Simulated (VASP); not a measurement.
# Si5Mo2 (I4/mmm) in VASP: relaxation of cell and atoms with PBE

Aim: the relaxation of cell and atoms of Si5Mo2 with PBE.

Program: VASP 6.6.1. These are calculated values, not measurements. Logs are shortened: lines on timing, memory, paths and dates and some standing lists are left out, and cuts for length are marked.

## (1) The cell of the first run

It takes space group I4/mmm (No. 139, tetragonal). Conventional cell: a = 6.240 Å, b = 6.240 Å, c = 5.409 Å, α = 90.00°, β = 90.00°, γ = 90.00°. Within 3.3 Å of Si (site symmetry m2m) lie 7 Si at 2.49 to 3.23 Å and 4 Mo at 2.63 Å. Within 3.5 Å of Si (site symmetry 4/mmm) lie 12 Si at 2.65 to 3.23 Å and 8 Mo at 3.40 Å. Mo (site symmetry -4m2) has 12 Si at 2.63 to 3.40 Å and 2 Mo at 2.70 Å within 3.5 Å.

The cell was generated, and may not be a known phase.

## (2) Relaxation of cell and atoms, PBE

Input file INCAR:

```
SYSTEM = Si5Mo2
PREC = Accurate ; ENCUT = 500
EDIFF = 1E-7 ; ISMEAR = 0
SIGMA = 0.1 ; LREAL = .False.
LASPH = .True. ; NELM = 120
ALGO = Normal ; ISIF = 3
LWAVE = .False. ; LCHARG = .False.
GGA = PE ; IBRION = 2
NSW = 100 ; EDIFFG = -0.01
GGA_COMPAT = .False. ; NELMIN = 4
```

Input file KPOINTS:

```
Automatic mesh
0
Gamma
  8 8 8
  0 0 0
```

Input file POSCAR:

```
Si5Mo2
1.0
   -3.1202417586      3.1202417586      2.7047068810
    3.1202417586     -3.1202417586      2.7047068810
    3.1202417586      3.1202417586     -2.7047068810
Si Mo
5 2
Direct
    0.6993507865      0.3006492135      0.0000000000
    0.3006492135      0.6993507865      0.0000000000
    0.6993507865      0.6993507865      0.3987015729
    0.3006492135      0.3006492135      0.6012984271
    0.0000000000      0.0000000000      0.0000000000
    0.2500000000      0.7500000000      0.5000000000
    0.7500000000      0.2500000000      0.5000000000
```

Potentials or basis: VASP PAW PBE potentials, release 64 (Si, Mo_sv).

Launch:

```console
cat potpaw_PBE.64/Si/POTCAR potpaw_PBE.64/Mo_sv/POTCAR > POTCAR
mpirun -np 1 vasp_std > vasp.out
```

OUTCAR:

```text
SYSTEM = Si5Mo2
   PREC = Accurate
   ENCUT = 500
   EDIFF = 1E-7
   ISMEAR = 0
   LREAL = .False.
   LASPH = .True.
   NELM = 120
   ISIF = 3
   GGA = PE
   IBRION = 2
   NSW = 100
   EDIFFG = -0.01
   NELMIN = 4

 ion  position               nearest neighbor table
   1  0.699  0.301  0.000-   3 2.49   4 2.49   6 2.63   7 2.63   7 2.63   6 2.63   5 2.65   2 2.85
                             2 2.85
   2  0.301  0.699  0.000-   3 2.49   4 2.49   7 2.63   6 2.63   6 2.63   7 2.63   5 2.65   1 2.85
                             1 2.85
   3  0.699  0.699  0.399-   1 2.49   2 2.49   6 2.63   7 2.63   6 2.63   7 2.63   5 2.65   4 2.85
                             4 2.85
   4  0.301  0.301  0.601-   1 2.49   2 2.49   6 2.63   7 2.63   6 2.63   7 2.63   5 2.65   3 2.85
                             3 2.85
   5  0.000  0.000  0.000-   1 2.65   2 2.65   4 2.65   3 2.65
   6  0.250  0.750  0.500-   4 2.63   3 2.63   2 2.63   2 2.63   1 2.63   1 2.63   4 2.63   3 2.63
                             7 2.70   7 2.70
   7  0.750  0.250  0.500-   4 2.63   3 2.63   1 2.63   1 2.63   2 2.63   2 2.63   4 2.63   3 2.63
                             6 2.70   6 2.70

  LATTYP: Found a body centered tetragonal cell.
 ALAT       =     6.2404835172
 C/A-ratio  =     0.8668260636

  Lattice vectors:

 A1 = (  -3.1202417586,   3.1202417586,   2.7047068810)
 A2 = (   3.1202417586,  -3.1202417586,   2.7047068810)
 A3 = (   3.1202417586,   3.1202417586,  -2.7047068810)

Analysis of symmetry for initial positions (statically):
=====================================================================
 Subroutine PRICEL returns:
 Original cell was already a primitive cell.

 Routine SETGRP: Setting up the symmetry group for a
 body centered tetragonal supercell.

 Subroutine GETGRP returns: Found 16 space group operations
 (whereof 16 operations were pure point group operations)
 out of a pool of 16 trial point group operations.

The static configuration has the point symmetry D_4h.

Analysis of symmetry for dynamics (positions and initial velocities):
=====================================================================
 Subroutine PRICEL returns:
 Original cell was already a primitive cell.

 Routine SETGRP: Setting up the symmetry group for a
 body centered tetragonal supercell.

 Subroutine GETGRP returns: Found 16 space group operations
 (whereof 16 operations were pure point group operations)
 out of a pool of 16 trial point group operations.

The dynamic configuration has the point symmetry D_4h.

 Subroutine INISYM returns: Found 16 space group operations
 (whereof 16 operations are pure point group operations),
 and found     1 'primitive' translations

----------------------------------------------------------------------------------------

                                     Primitive cell

  volume of cell :     105.3311

  direct lattice vectors                    reciprocal lattice vectors
    -3.120241759  3.120241759  2.704706881     0.000000000  0.160243993  0.184862916
     3.120241759 -3.120241759  2.704706881     0.160243993  0.000000000  0.184862916
     3.120241759  3.120241759 -2.704706881     0.160243993  0.160243993  0.000000000

  length of vectors
     5.175640692  5.175640692  5.175640692     0.244647573  0.244647573  0.226619229

  position of ions in fractional coordinates (direct lattice)
     0.699350786  0.300649214  0.000000000
     0.300649214  0.699350786  0.000000000
     0.699350786  0.699350786  0.398701573
     0.300649214  0.300649214  0.601298427
     0.000000000  0.000000000  0.000000000
     0.250000000  0.750000000  0.500000000
     0.750000000  0.250000000  0.500000000

  ion indices of the primitive-cell ions
   primitive index   ion index
                 1           1
                 2           2
                 3           3
                 4           4
                 5           5
                 6           6
                 7           7

----------------------------------------------------------------------------------------

 KPOINTS: Automatic mesh

Automatic generation of k-mesh.
 Grid dimensions read from file:
 generate k-points for:    8    8    8

 Generating k-lattice:

  Cartesian coordinates                     Fractional coordinates (reciprocal lattice)
     0.000000000  0.020030499  0.023107864     0.125000000  0.000000000 -0.000000000
     0.020030499  0.000000000  0.023107864     0.000000000  0.125000000 -0.000000000
     0.020030499  0.020030499  0.000000000     0.000000000  0.000000000  0.125000000

  Length of vectors
     0.030580947  0.030580947  0.028327404

  Shift w.r.t. Gamma in fractional coordinates (k-lattice)
     0.000000000  0.000000000  0.000000000

 Subroutine IBZKPT returns following result:
 ===========================================

 Found     59 irreducible k-points:

 Following reciprocal coordinates:
            Coordinates               Weight
  0.000000  0.000000  0.000000      1.000000
  0.125000 -0.000000  0.000000      8.000000
  0.250000 -0.000000  0.000000      8.000000
  0.375000  0.000000  0.000000      8.000000
  0.500000 -0.000000  0.000000      4.000000
  0.125000  0.125000  0.000000      8.000000
[... 16 lines left out ...]
  0.250000  0.125000  0.125000     16.000000
  0.375000  0.125000  0.125000      8.000000
 [... further k-points ...]
   k-points           NKPTS =     59   k-points in BZ     NKDIM =     59   number of bands    NBANDS=     28
   number of dos      NEDOS =    301   number of ions     NIONS =      7
   total plane-waves  NPLWV =  64000
   dimension x,y,z NGX =    40 NGY =   40 NGZ =   40
   dimension x,y,z NGXF=    80 NGYF=   80 NGZF=   80
   ions per type =               5   2
   NGX,Y,Z   is equivalent  to a cutoff of  12.85, 12.85, 12.85 a.u.
   NGXF,Y,Z  is equivalent  to a cutoff of  25.70, 25.70, 25.70 a.u.
 SYSTEM =  Si5Mo2
   PREC   = accura    normal or accurate (medium, high low for compatibility)
   ISTART =      0    job   : 0-new  1-cont  2-samecut
   ICHARG =      2    charge: 1-file 2-atom 10-const
   ISPIN  =      1    spin polarized calculation?
   LNONCOLLINEAR =      F non collinear calculations
   LSORBIT =      F    spin-orbit coupling
   LASPH  =      T    aspherical Exc in radial PAW
   ENCUT  =  500.0 eV  36.75 Ry    6.06 a.u.   9.44  9.44  9.44*2*pi/ulx,y,z
   NELM   =    120;   NELMIN=  4; NELMDL= -5     # of ELM steps
   EDIFF  = 0.1E-06   stopping-criterion for ELM
   LREAL  =      F    real-space projection
   EDIFFG = -.1E-01   stopping-criterion for IOM
   NSW    =    100    number of steps for IOM
   IBRION =      2    ionic relax: 0-MD 1-quasi-New 2-CG
   NFREE  =      1    steps in history (QN), initial steepest desc. (CG)
   ISIF   =      3    stress and relaxation
   ISYM   =      2    0-nonsym 1-usesym 2-fastsym
   POTIM  = 0.5000    time-step for ionic-motion
   TEBEG  =    0.0;   TEEND  =   0.0 temperature during run
   PSTRESS=    0.0 pullay stress
   NELECT =      48.0000    total number of electrons
   NUPDOWN=      -1.0000    fix difference up-down
   EMIN   =  10.00;   EMAX   =-10.00  energy-range for DOS
   EFERMI =   0.00;   METHOD = LEGACY
   ISMEAR =     0;   SIGMA  =   0.10  broadening in eV -4-tet -1-fermi 0-gaus
   EFERMI_NEDOS =   21; number of points for ismear=-14 and -15
   IALGO  =     38    algorithm
   IMIX   =      4    mixing-type and parameters
     AMIX     =   0.40;   BMIX     =  1.00
     AMIX_MAG =   1.60;   BMIX_MAG =  1.00
  volume/ion in A,a.u.               =      15.05       101.54
  Fermi-wavevector in a.u.,A,eV,Ry     =   1.259804  2.380685 21.593893  1.587106
  Thomas-Fermi vector in A             =   2.393346
   LORBIT       =      0    0 simple, 1 ext, 2 COOP (PROOUT), +10 PAW based schemes
   GGA     = PE    functional components
   LHFCALC =     F    Hartree Fock is set to
   AEXX    =    0.0000 exact exchange contribution
   IVDW    =     0    specifies the selected vdW correction
   LEPSILON=     F    determine dielectric tensor
   LRPA    =     F    only Hartree local field effects (RPA)
 conjugate gradient relaxation of ions
 non-spin polarized calculation
 Gauss-broadening in eV      SIGMA  =   0.10
  energy-cutoff  :      500.00
  volume of cell :      105.33
 maximum number of plane-waves:      2694
 NGX is ok and might be reduce to    40
   NGX = 19   NGY = 19   NGZ = 19

--------------------------------------- Ionic step        1  -------------------------------------------

 number of electron      48.0000000 magnetization

 Free energy of the ion-electron system (eV)
  ---------------------------------------------------
  ext. energy  EPLUGINS =         0.00000000
  ---------------------------------------------------
  free energy    TOTEN  =       -47.04589890 eV

  energy without entropy =      -47.02866555  energy(sigma->0) =      -47.03728223

------------------------ aborting loop because EDIFF is reached ----------------------------------------

  FORCE on cell =-STRESS in cart. coord.  units (eV):
  Direction    XX          YY          ZZ          XY          YZ          ZX
  --------------------------------------------------------------------------------------
  -------------------------------------------------------------------------------------
  Total        0.6492737      0.6492737     -1.2257722      0.0000000      0.0000000      0.0000000
  in kB        9.8760146      9.8760146    -18.6450554      0.0000000      0.0000000      0.0000000
  external PRESSURE =       0.3689913 kB  Pullay stress =       0.0000000 kB
[... 231 lines left out ...]
  energy  without entropy=      -47.0387929479  energy(sigma->0) =      -47.04750029

--------------------------------------- Ionic step        7  -------------------------------------------

 number of electron      48.0000003 magnetization

 Free energy of the ion-electron system (eV)
  ---------------------------------------------------
  ext. energy  EPLUGINS =         0.00000000
  ---------------------------------------------------
  free energy    TOTEN  =       -47.05626124 eV

  energy without entropy =      -47.03879795  energy(sigma->0) =      -47.04752960

 E-fermi :  10.7629     XC(G=0): -11.7130

 val. band max:       10.7615957818   @ k =  -0.2500  -0.3750   0.2500
 cond. band min:      10.7722715898   @ k =  -0.3750   0.5000   0.3750
 fundamental gap:      0.0106758081
 Fermi energy:        10.7629138842

 k-point     1 :       0.0000    0.0000    0.0000
  band No.  band energies     occupation
      1     -50.2554      2.00000
      2     -50.1088      2.00000
      3     -25.0117      2.00000
      4     -24.4041      2.00000
      5     -24.4041      2.00000
      6     -24.2581      2.00000
[... 733 lines left out ...]
     27      12.1508      0.00000
     28      12.2183      0.00000

 [... further k-points ...]
[... 5 lines left out ...]
  --------------------------------------------------------------------------------------
  -------------------------------------------------------------------------------------
  Total        0.0082288      0.0082288      0.0161757      0.0000000      0.0000000      0.0000000
  in kB        0.1251786      0.1251786      0.2460692      0.0000000      0.0000000      0.0000000
  external PRESSURE =       0.1654755 kB  Pullay stress =       0.0000000 kB
[... 22 lines left out ...]
  FREE ENERGIE OF THE ION-ELECTRON SYSTEM (eV)
  ---------------------------------------------------
  free  energy   TOTEN  =       -47.0562612448 eV

  energy  without entropy=      -47.0387979547  energy(sigma->0) =      -47.04752960

 reached required accuracy - stopping structural energy minimisation
```

Run time: 19 min. Hardware: 1 thread of Oxide Virtual Turin-like, shared host; peak memory 0.3 GiB.

Results:

| Quantity | Value |
| --- | --- |
| Free energy | -47.0563 eV |
| Energy gained by relaxing | 1.5 meV/atom |
| Ionic steps | 7 |
| Pressure after relaxing | 0.0 GPa |
| Band gap on the k mesh | zero (bands 24 and 25 overlap by 1.35 eV) |

Forces in eV/Å, atoms in the order of the input:
```
Si  -0.002  0.002  0.000
Si   0.002 -0.002  0.000
Si   0.002  0.002  0.000
Si  -0.002 -0.002  0.000
Si   0.000  0.000  0.000
Mo   0.000  0.000  0.000
Mo   0.000  0.000  0.000
```

The path:
| step | energy change (eV) | largest force (eV/Å) | pressure (GPa) | volume (Å³) |
| --- | --- | --- | --- | --- |
| 1 | 0.0000 | 0.0317 | 0.04 | 105.33 |
| 2 | -0.0099 | 0.0239 | -0.07 | 105.38 |
| 3 | -0.0102 | 0.0219 | -0.08 | 105.39 |
| 4 | -0.0102 | 0.0217 | -0.09 | 105.39 |
| 5 | -0.0103 | 0.0108 | 0.11 | 105.25 |
| 6 | -0.0103 | 0.0130 | 0.07 | 105.28 |
| 7 | -0.0104 | 0.0027 | 0.02 | 105.32 |

Final structure:
```cif
data_structure
_symmetry_space_group_name_H-M 'P 1'
_symmetry_Int_Tables_number 1
_cell_length_a 5.1807
_cell_length_b 5.1807
_cell_length_c 5.1807
_cell_angle_alpha 105.472
_cell_angle_beta 105.472
_cell_angle_gamma 117.805
_cell_volume 105.32
loop_
_atom_site_label
_atom_site_type_symbol
_atom_site_fract_x
_atom_site_fract_y
_atom_site_fract_z
_atom_site_occupancy
Si1 Si 0.69981 0.30019 0.00000 1
Si2 Si 0.30019 0.69981 0.00000 1
Si3 Si 0.69981 0.69981 0.39961 1
Si4 Si 0.30019 0.30019 0.60039 1
Si5 Si 0.00000 0.00000 0.00000 1
Mo1 Mo 0.25000 0.75000 0.50000 1
Mo2 Mo 0.75000 0.25000 0.50000 1
```
